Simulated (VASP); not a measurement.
# Si2Ni in VASP: single point with r2SCAN+rVV10

Aim: the single point of Si2Ni with r2SCAN+rVV10.

Program: VASP 6.6.1. These are calculated values, not measurements. Logs are shortened: lines on timing, memory, paths and dates and some standing lists are left out, and cuts for length are marked.

## 1. The cell of the first run

The cell holds a slab with vacuum, 6 atoms: a = 3.920 Å, b = 3.920 Å, c = 28.714 Å, α = 90.00°, β = 90.00°, γ = 120.00°.

## 2. Single point, r2SCAN+rVV10

The input, POSCAR:

```
Si2Ni
1.0
    3.9201254429      0.0000000000      0.0000000000
   -1.9600627214      3.3949282196      0.0000000000
    0.0000000000      0.0000000000     28.7139599759
Si Ni
4 2
Direct
    0.6666666667      0.3333333333      0.6269932211
    1.0000000000      0.0000000000      0.6776581935
    0.3333333333      0.6666666667      0.7355305906
    0.6666666667      0.3333333333      0.7822602039
    0.3333333333      0.6666666667      0.6549060819
    1.0000000000      0.0000000000      0.7587911972
```

The input, INCAR.step1:

```
SYSTEM = Si2Ni
ALGO = Normal
DIPOL = 0.5 0.5 0.706
EDIFF = 1E-5
ENCUT = 580
GGA = PE
GGA_COMPAT = .FALSE.
IDIPOL = 3
ISMEAR = 1
LASPH = .TRUE.
LCHARG = .FALSE.
LDIPOL = .TRUE.
LREAL = .FALSE.
LWAVE = .TRUE.
NBANDS = 27
NELM = 120
NELMDL = -8
PREC = Accurate
SIGMA = 0.1
```

The input, INCAR.step2:

```
SYSTEM = Si2Ni
ALGO = Normal
BPARAM = 11.95
CPARAM = 0.0093
DIPOL = 0.5 0.5 0.706
EDIFF = 1E-6
ENCUT = 580
GGA_COMPAT = .FALSE.
IDIPOL = 3
ISIF = 2
ISMEAR = 1
ISTART = 1
IVDW_NL = 2
LASPH = .TRUE.
LCHARG = .FALSE.
LDIPOL = .TRUE.
LMIXTAU = .TRUE.
LREAL = .FALSE.
LUSE_VDW = .TRUE.
LWAVE = .FALSE.
METAGGA = R2SCAN
NBANDS = 27
NELM = 120
PREC = Accurate
SIGMA = 0.1
```

The input, KPOINTS:

```
k-points
0
G
  12 12 1
  0 0 0
```

Potentials or basis: VASP PAW PBE potentials, release 64 (Si, Ni).

Run with:

```sh
cat potpaw_PBE.64/Si/POTCAR potpaw_PBE.64/Ni/POTCAR > POTCAR
cp INCAR.step1 INCAR
mpirun -np 1 vasp_std > vasp.out
cp INCAR.step2 INCAR
mpirun -np 1 vasp_std > vasp.out
```

OUTCAR:

```text
SYSTEM = Si2Ni
   BPARAM = 11.95
   EDIFF = 1E-6
   ENCUT = 580
   ISIF = 2
   ISMEAR = 1
   ISTART = 1
   IVDW_NL = 2
   LASPH = .TRUE.
   LREAL = .FALSE.
   METAGGA = R2SCAN
   NELM = 120
   PREC = Accurate

 ion  position               nearest neighbor table
   1  0.667  0.333  0.627-   5 2.40   5 2.40   5 2.40   2 2.69   2 2.69   2 2.69
   2  0.000  0.000  0.678-   6 2.33   5 2.36   5 2.36   5 2.36   1 2.69   1 2.69   1 2.69   3 2.81
                             3 2.81   3 2.81
   3  0.333  0.667  0.736-   5 2.32   6 2.36   6 2.36   6 2.36   4 2.63   4 2.63   4 2.63   2 2.81
                             2 2.81   2 2.81
   4  0.667  0.333  0.782-   6 2.36   6 2.36   6 2.36   3 2.63   3 2.63   3 2.63
   5  0.333  0.667  0.655-   3 2.32   2 2.36   2 2.36   2 2.36   1 2.40   1 2.40   1 2.40
   6  0.000  0.000  0.759-   2 2.33   3 2.36   3 2.36   3 2.36   4 2.36   4 2.36   4 2.36

  LATTYP: Found a hexagonal cell.
 ALAT       =     3.9201254429
 C/A-ratio  =     7.3247553922

  Lattice vectors:

 A1 = (   3.9201254429,   0.0000000000,   0.0000000000)
 A2 = (  -1.9600627214,   3.3949282196,   0.0000000000)
 A3 = (   0.0000000000,   0.0000000000,  28.7139599759)

Analysis of symmetry for initial positions (statically):
=====================================================================
 Subroutine PRICEL returns:
 Original cell was already a primitive cell.

 Routine SETGRP: Setting up the symmetry group for a
 hexagonal supercell.

 Subroutine GETGRP returns: Found  6 space group operations
 (whereof  6 operations were pure point group operations)
 out of a pool of 24 trial point group operations.

The static configuration has the point symmetry C_3v.

Analysis of symmetry for dynamics (positions and initial velocities):
=====================================================================
 Subroutine PRICEL returns:
 Original cell was already a primitive cell.

 Routine SETGRP: Setting up the symmetry group for a
 hexagonal supercell.

 Subroutine GETGRP returns: Found  6 space group operations
 (whereof  6 operations were pure point group operations)
 out of a pool of 24 trial point group operations.

The dynamic configuration has the point symmetry C_3v.

 Subroutine INISYM returns: Found  6 space group operations
 (whereof  6 operations are pure point group operations),
 and found     1 'primitive' translations

----------------------------------------------------------------------------------------

                                     Primitive cell

  volume of cell :     382.1410

  direct lattice vectors                    reciprocal lattice vectors
     3.920125443  0.000000000  0.000000000     0.255093878  0.147278519  0.000000000
    -1.960062721  3.394928220  0.000000000     0.000000000  0.294557038  0.000000000
     0.000000000  0.000000000 28.713959976     0.000000000  0.000000000  0.034826266

  length of vectors
     3.920125443  3.920125443 28.713959976     0.294557038  0.294557038  0.034826266

  position of ions in fractional coordinates (direct lattice)
     0.666666667  0.333333333  0.626993221
     0.000000000  0.000000000  0.677658194
     0.333333333  0.666666667  0.735530591
     0.666666667  0.333333333  0.782260204
     0.333333333  0.666666667  0.654906082
     0.000000000  0.000000000  0.758791197

  ion indices of the primitive-cell ions
   primitive index   ion index
                 1           1
                 2           2
                 3           3
                 4           4
                 5           5
                 6           6

----------------------------------------------------------------------------------------

 KPOINTS: k-points

Automatic generation of k-mesh.
 Grid dimensions read from file:
 generate k-points for:   12   12    1

 Generating k-lattice:

  Cartesian coordinates                     Fractional coordinates (reciprocal lattice)
     0.021257823  0.012273210  0.000000000     0.083333333  0.000000000  0.000000000
     0.000000000  0.024546420  0.000000000     0.000000000  0.083333333  0.000000000
     0.000000000  0.000000000  0.034826266     0.000000000  0.000000000  1.000000000

  Length of vectors
     0.024546420  0.024546420  0.034826266

  Shift w.r.t. Gamma in fractional coordinates (k-lattice)
     0.000000000  0.000000000  0.000000000

 Subroutine IBZKPT returns following result:
 ===========================================

 Found     19 irreducible k-points:

 Following reciprocal coordinates:
            Coordinates               Weight
  0.000000  0.000000  0.000000      1.000000
  0.083333  0.000000  0.000000      6.000000
  0.166667 -0.000000  0.000000      6.000000
  0.250000 -0.000000  0.000000      6.000000
  0.333333 -0.000000  0.000000      6.000000
  0.416667  0.000000  0.000000      6.000000
[... 11 lines left out ...]
  0.333333  0.250000  0.000000     12.000000
  0.333333  0.333333  0.000000      2.000000
   k-points           NKPTS =     19   k-points in BZ     NKDIM =     19   number of bands    NBANDS=     27
   number of dos      NEDOS =    301   number of ions     NIONS =      6
   total plane-waves  NPLWV = 245760
   dimension x,y,z NGX =    32 NGY =   32 NGZ =  240
   dimension x,y,z NGXF=    64 NGYF=   64 NGZF=  480
   ions per type =               4   2
   NGX,Y,Z   is equivalent  to a cutoff of  13.57, 13.57, 13.90 a.u.
   NGXF,Y,Z  is equivalent  to a cutoff of  27.14, 27.14, 27.79 a.u.
 SYSTEM =  Si2Ni
   PREC   = accura    normal or accurate (medium, high low for compatibility)
   ISTART =      1    job   : 0-new  1-cont  2-samecut
   ICHARG =      0    charge: 1-file 2-atom 10-const
   ISPIN  =      1    spin polarized calculation?
   LNONCOLLINEAR =      F non collinear calculations
   LSORBIT =      F    spin-orbit coupling
   LASPH  =      T    aspherical Exc in radial PAW
   ENCUT  =  580.0 eV  42.63 Ry    6.53 a.u.   7.70  7.70 56.39*2*pi/ulx,y,z
   NELM   =    120;   NELMIN=  2; NELMDL=  0     # of ELM steps
   EDIFF  = 0.1E-05   stopping-criterion for ELM
   LREAL  =      F    real-space projection
   EDIFFG = 0.1E-04   stopping-criterion for IOM
   NSW    =      0    number of steps for IOM
   IBRION =     -1    ionic relax: 0-MD 1-quasi-New 2-CG
   NFREE  =      0    steps in history (QN), initial steepest desc. (CG)
   ISIF   =      2    stress and relaxation
   ISYM   =      2    0-nonsym 1-usesym 2-fastsym
   POTIM  = 0.5000    time-step for ionic-motion
   TEBEG  =    0.0;   TEEND  =   0.0 temperature during run
   PSTRESS=    0.0 pullay stress
   NELECT =      36.0000    total number of electrons
   NUPDOWN=      -1.0000    fix difference up-down
   EMIN   =  10.00;   EMAX   =-10.00  energy-range for DOS
   EFERMI =   0.00;   METHOD = LEGACY
   ISMEAR =     1;   SIGMA  =   0.10  broadening in eV -4-tet -1-fermi 0-gaus
   EFERMI_NEDOS =   21; number of points for ismear=-14 and -15
   IALGO  =     38    algorithm
   IMIX   =      4    mixing-type and parameters
     AMIX     =   0.40;   BMIX     =  1.00
     AMIX_MAG =   1.60;   BMIX_MAG =  1.00
  volume/ion in A,a.u.               =      63.69       429.80
  Fermi-wavevector in a.u.,A,eV,Ry     =   0.744905  1.407667  7.549656  0.554884
  Thomas-Fermi vector in A             =   1.840367
   LORBIT       =      0    0 simple, 1 ext, 2 COOP (PROOUT), +10 PAW based schemes
   METAGGA = R2SCAN    functional components
   LHFCALC =     F    Hartree Fock is set to
   AEXX    =    0.0000 exact exchange contribution
   IVDW_NL    =     2    kernel type
   BPARAM     =11.9500
   IVDW    =     0    specifies the selected vdW correction
   LEPSILON=     F    determine dielectric tensor
   LRPA    =     F    only Hartree local field effects (RPA)
 non-spin polarized calculation
 Methfessel and Paxton  Order N= 1 SIGMA  =   0.10
  energy-cutoff  :      580.00
  volume of cell :      382.14
 maximum number of plane-waves:     12215
 NGX is ok and might be reduce to    32
   NGX = 15   NGY = 15   NGZ =113

 dipolmoment           0.000000      0.000000     -0.001075 electrons x Angstroem

 number of electron      35.9999999 magnetization

 dipolmoment           0.000000      0.000000      0.000427 electrons x Angstroem

 Free energy of the ion-electron system (eV)
  ---------------------------------------------------
  ext. energy  EPLUGINS =         0.00000000
  ---------------------------------------------------
  free energy    TOTEN  =       -57.86741698 eV

  energy without entropy =      -57.86676033  energy(sigma->0) =      -57.86719810

 E-fermi :  -1.7236     XC(G=0):  -3.1719

 val. band max:       -1.7364017140   @ k =   0.4167   0.0833   0.0000
 cond. band min:      -1.6739578038   @ k =   0.0833   0.0833   0.0000
 fundamental gap:      0.0624439102
 Fermi energy:        -1.7235571334

 k-point     1 :       0.0000    0.0000    0.0000
  band No.  band energies     occupation
      1     -14.9690      2.00000
      2     -13.0247      2.00000
      3      -9.1962      2.00000
      4      -6.5266      2.00000
      5      -6.5266      2.00000
      6      -6.1951      2.00000
[... 19 lines left out ...]
     26       2.1439      0.00000
     27       2.7409      0.00000

 k-point     2 :       0.0833    0.0000    0.0000
  band No.  band energies     occupation
      1     -14.8780      2.00000
      2     -12.9350      2.00000
      3      -9.1594      2.00000
      4      -6.8254      2.00000
      5      -6.5136      2.00000
      6      -6.3230      2.00000
[... 19 lines left out ...]
     26       2.5266      0.00000
     27       2.9131      0.00000

 k-point     3 :       0.1667   -0.0000    0.0000
  band No.  band energies     occupation
      1     -14.6067      2.00000
      2     -12.6688      2.00000
      3      -9.0770      2.00000
      4      -7.4476      2.00000
      5      -6.6116      2.00000
      6      -6.4724      2.00000
[... 19 lines left out ...]
     26       2.9102      0.00000
     27       3.2006      0.00000

 k-point     4 :       0.2500   -0.0000    0.0000
  band No.  band energies     occupation
      1     -14.1598      2.00000
      2     -12.2363      2.00000
      3      -9.1160      2.00000
      4      -8.1546      2.00000
      5      -7.0189      2.00000
      6      -6.4052      2.00000
[... 19 lines left out ...]
     26       3.4865      0.00000
     27       3.5913      0.00000

 k-point     5 :       0.3333   -0.0000    0.0000
  band No.  band energies     occupation
      1     -13.5472      2.00000
      2     -11.6657      2.00000
      3      -9.7306      2.00000
      4      -8.5718      2.00000
      5      -7.4196      2.00000
      6      -6.3272      2.00000
[... 19 lines left out ...]
     26       4.1344      0.00000
     27       4.1533      0.00000

 k-point     6 :       0.4167    0.0000    0.0000
  band No.  band energies     occupation
      1     -12.7917      2.00000
      2     -11.1621      2.00000
      3     -10.5212      2.00000
      4      -9.0768      2.00000
      5      -7.5753      2.00000
      6      -6.2976      2.00000
[... 294 lines left out ...]
      1     -11.8658      2.00000
      2     -11.4285      2.00000
      3     -10.1370      2.00000
      4      -9.6619      2.00000
      5      -7.9816      2.00000
      6      -6.6185      2.00000
[... 19 lines left out ...]
     26       4.5649      0.00000
     27       5.0394      0.00000

 k-point    17 :       0.2500    0.2500    0.0000
  band No.  band energies     occupation
      1     -12.6192      2.00000
      2     -10.9129      2.00000
      3      -9.8761      2.00000
      4      -9.7013      2.00000
      5      -7.5382      2.00000
      6      -6.9835      2.00000
[... 19 lines left out ...]
     26       3.6418      0.00000
     27       3.9368      0.00000

 k-point    18 :       0.3333    0.2500    0.0000
  band No.  band energies     occupation
      1     -11.8454      2.00000
      2     -10.9441      2.00000
      3     -10.1934      2.00000
      4      -9.8831      2.00000
      5      -7.9663      2.00000
      6      -7.0754      2.00000
[... 19 lines left out ...]
     26       4.3436      0.00000
     27       4.7792      0.00000

 k-point    19 :       0.3333    0.3333    0.0000
  band No.  band energies     occupation
      1     -11.2307      2.00000
      2     -11.1017      2.00000
      3     -10.5712      2.00000
      4      -9.8163      2.00000
      5      -7.8040      2.00000
      6      -7.6735      2.00000
[... 19 lines left out ...]
     26       4.6403      0.00000
     27       4.8888      0.00000

------------------------ aborting loop because EDIFF is reached ----------------------------------------

 vacuum level on the upper side and lower side of the slab       (xc-potential included)         0.048         0.041

  FORCE on cell =-STRESS in cart. coord.  units (eV):
  Direction    XX          YY          ZZ          XY          YZ          ZX
  --------------------------------------------------------------------------------------
  -------------------------------------------------------------------------------------
  Total       -7.8353541     -7.8353541     -1.5181161     -0.0000000      0.0000000      0.0000000
  in kB      -32.8507705    -32.8507705     -6.3649047     -0.0000000      0.0000000      0.0000000
  external PRESSURE =     -24.0221486 kB  Pullay stress =       0.0000000 kB

 VOLUME and BASIS-vectors are now :
 -----------------------------------------------------------------------------
  energy-cutoff  :      580.00
  volume of cell :      382.14
      direct lattice vectors                 reciprocal lattice vectors
     3.920125443  0.000000000  0.000000000     0.255093878  0.147278519  0.000000000
    -1.960062721  3.394928220  0.000000000     0.000000000  0.294557038  0.000000000
     0.000000000  0.000000000 28.713959976     0.000000000  0.000000000  0.034826266

 POSITION                                       TOTAL-FORCE (eV/Angst)
 -----------------------------------------------------------------------------------
      1.96006      1.13164     18.00346         0.000000      0.000000      0.736986
      0.00000      0.00000     19.45825        -0.000000      0.000000     -0.283592
     -0.00000      2.26329     21.12000        -0.000000     -0.000000     -0.029588
      1.96006      1.13164     22.46179         0.000000     -0.000000     -0.102975
     -0.00000      2.26329     18.80495        -0.000000      0.000000     -0.228645
      0.00000      0.00000     21.78790         0.000000      0.000000     -0.092186
 -----------------------------------------------------------------------------------
    total drift:                               -0.000002      0.000001     -0.005702

  FREE ENERGIE OF THE ION-ELECTRON SYSTEM (eV)
  ---------------------------------------------------
  free  energy   TOTEN  =       -57.8674169786 eV

  energy  without entropy=      -57.8667603341  energy(sigma->0) =      -57.86719810

 vacuum level on the upper side and lower side of the slab         3.137         3.134
```

Wall time 58 min (1 thread of Oxide Virtual Turin-like, shared host); peak memory 1.5 GiB.

What came out:

```
Free energy            : -57.8674 eV
Largest force          : 0.737 eV/Å
Band gap on the k mesh : zero (bands 18 and 19 overlap by 1.96 eV)
```

Forces on the atoms (eV/Å):
```
Si   0.000  0.000  0.737
Si   0.000  0.000 -0.284
Si   0.000  0.000 -0.030
Si   0.000  0.000 -0.103
Ni   0.000  0.000 -0.229
Ni   0.000  0.000 -0.092
```

Caveat: the PAW data sets were made with another functional, which shifts forces and pressure a little.

The gap in the log of VASP goes by the Fermi energy; the results here count the filled bands.